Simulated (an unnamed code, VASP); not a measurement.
**Two plane-wave programs on Ta5F2**

Contents of INCAR:

```
PREC     = Accurate       # precision mode
ENCUT    = 600            # plane-wave cutoff, eV
EDIFF    = 1E-7           # SCF threshold, eV
ISMEAR   = 0              # smearing method
SIGMA    = 0.2            # smearing width, eV
LREAL    = False          # projectors in reciprocal space
LASPH    = True           # aspherical terms in the spheres
NELM     = 80             # most SCF steps
ALGO     = Normal         # electronic algorithm
ISIF     = 3              # what is computed and relaxed
LWAVE    = False          # write WAVECAR
LCHARG   = False          # write CHGCAR
GGA      = PE             # functional
IBRION   = 2              # ionic algorithm
NSW      = 80             # ionic steps
EDIFFG   = -0.025         # ionic threshold
```

File KPOINTS:

```
Automatic mesh
0
Gamma
  6 6 2
```

The input POSCAR:

```
Ta5F2
1.0
    3.2609696451     -0.0416924918     -0.0196262855
   -0.0416924918      3.3409690321      0.0126504469
   -0.0602974758      0.0388657355     10.0280006643
Ta F
5 2
Direct
    0.5064495523      0.5076764846      0.1635403446
    0.5109724803      0.5170316973      0.8358961357
   -0.0089495306      0.0061125116      0.0071835199
   -0.0019097659     -0.0071939696      0.3254438039
    0.0041818577     -0.0166317339      0.6703831125
   -0.0045311670      0.5097661726      0.4968727799
    0.4937865732     -0.0167611626      0.5006803034
```

Input for the unnamed code:

```yaml
crystal:
  lattice:
    - [3.2609696451, -0.0416924918, -0.0196262855]
    - [-0.0416924918, 3.3409690321, 0.0126504469]
    - [-0.0602974758, 0.0388657355, 10.0280006643]
  atoms:
    - { symbol: Ta, position: [0.5064495523, 0.5076764846, 0.1635403446] }
    - { symbol: Ta, position: [0.5109724803, 0.5170316973, 0.8358961357] }
    - { symbol: Ta, position: [-0.0089495306, 0.0061125116, 0.0071835199] }
    - { symbol: Ta, position: [-0.0019097659, -0.0071939696, 0.3254438039] }
    - { symbol: Ta, position: [0.0041818577, -0.0166317339, 0.6703831125] }
    - { symbol: F, position: [-0.004531167, 0.5097661726, 0.4968727799] }
    - { symbol: F, position: [0.4937865732, -0.0167611626, 0.5006803034] }
basis:
  ecutwfc: 420
kpoints:
  mp_grid: { grid: [6, 6, 2] }
hamiltonian:
  xc: pbe
scf:
  occupations: { method: gaussian, width: 0.2 }
  lower_state_search: "off"
output:
  forces: true
  stress: true
  eigenvalues: true
relax:
  adjacent_minimum: "off"
  f_tol: 0.025
  max_steps: 60
  cell: { stress_tol: 0.25 }
```

Change from the starting cell: cell x1, atoms moved at random (sigma 0.05 Å) and cell strained at random (1.5 %), then relaxed without symmetry.

Alike in both runs: task relaxation of cell and atoms; functional PBE; k mesh 6 × 6 × 2; occupations gaussian, width 0.2 eV; no spin polarisation.

|  | VASP | unnamed code |
| --- | --- | --- |
| version | VASP 6.6.1 | unnamed code |
| potentials or method | VASP PAW PBE potentials, release 64 (Ta_pv, F) | scalar-relativistic, plane waves, PAW |
| plane-wave cutoff (eV) | 600 | 420 |
| valence electrons in the cell | 69 | 79 |

The unnamed code gave:

| Quantity | Value |
| --- | --- |
| gap on the k mesh at the Fermi level, each at its own relaxed structure (eV) | none |
| relaxed volume (Å³/atom) | 15.52 |
| relaxed length of the cell vector where the two differ most in proportion (Å) | 3.286 |

Task: What did VASP give for the same quantities?

Result: gap on the k mesh at the Fermi level, each at its own relaxed structure (eV): none; relaxed volume (Å³/atom): 15.51; relaxed length of the cell vector where the two differ most in proportion (Å): 3.279.

A gap of «none» marks a metal or a gap that the smearing closes. VASP's potentials hold 69 valence electrons a cell and the unnamed code's 79, so a difference there can come from the potentials and not from the codes.

Spin-orbit coupling is off throughout.

Time and hardware:

|  | unnamed code | VASP |
| --- | --- | --- |
| wall time | 112 s | not given |
| run on | 1 thread | 1 core |
| processor | Arm Neoverse V2 | Intel Xeon 6975P-C (Granite Rapids) |
| launch command | `dft run input.yaml --threads 1 --pin off --max-ram 2560MiB --backend cpu --events-out ev --progress --plain --runs-dir out` | `mpirun -np 1 vasp_std > vasp.out` |

Each run was timed once on a host shared with other jobs, which can slow it. The unnamed code's time covers its whole relaxation, of 6 steps. The unnamed code was a development build.
